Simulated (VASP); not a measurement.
A run of VASP 6.6.1 is set up as follows.

The input INCAR:

```
PREC     = Accurate       # precision mode
ENCUT    = 500            # plane-wave cutoff, eV
EDIFF    = 1E-6           # SCF threshold, eV
ISMEAR   = 0              # smearing method
SIGMA    = 0.2            # smearing width, eV
LREAL    = F              # projectors in reciprocal space
LASPH    = T              # aspherical terms in the spheres
NELM     = 120            # most SCF steps
ALGO     = Normal         # electronic algorithm
ISIF     = 2              # what is computed and relaxed
LWAVE    = F              # write WAVECAR
LCHARG   = F              # write CHGCAR
GGA      = PE             # functional
NBANDS   = 24             # bands
GGA_COMPAT= F
```

Contents of KPOINTS:

```
regular mesh
0
Gamma
  3 3 3
```

File POSCAR:

```
AlBSb3P2
1.0
    8.5989532752      0.0000000000      0.0000000000
   -4.2994766376      7.4469119823      0.0000000000
    0.0000000000      0.0000000000      3.9288680216
Al B Sb P
1 1 3 2
Direct
    0.0000000000      0.0000000000      0.0000000000
    0.0000000000      0.0000000000      0.5000000000
    0.5000000000      0.0000000000      0.0000000000
    0.0000000000      0.5000000000      0.0000000000
    0.5000000000      0.5000000000      0.0000000000
    0.3333333333      0.6666666667      0.0000000000
    0.6666666667      0.3333333333      0.0000000000
```

Potentials or basis: VASP PAW PBE potentials, release 64 (Al, B, Sb, P).

Launch:

```sh
$ cat potpaw_PBE.64/Al/POTCAR potpaw_PBE.64/B/POTCAR potpaw_PBE.64/Sb/POTCAR potpaw_PBE.64/P/POTCAR > POTCAR
$ mpirun -np 1 vasp_std > vasp.out
```

Problem. Predict the band gap on the k mesh.

Solution. Zero (an odd number of electrons rules out a gap without spin polarisation).

Problem. Estimate the pressure.

Solution. -0.2 GPa.

Stress tensor (GPa, compression positive):
```
-0.30  0.00  0.00
 0.00 -0.30  0.00
 0.00  0.00 -0.11
```

Caveat: the k points lie up to 0.53 Å⁻¹ apart, too coarse for converged energies and pressures of a metal; spin-orbit coupling is left out, which moves the levels of the heavy elements; an odd number of electrons without spin polarisation forces a metal; a magnetic or distorted state may lie lower.

The PBE single point behind this (7 atoms in its input) took 78 s of wall time on one MPI rank of Intel Xeon 8481C. The host was shared, so the time is rough.
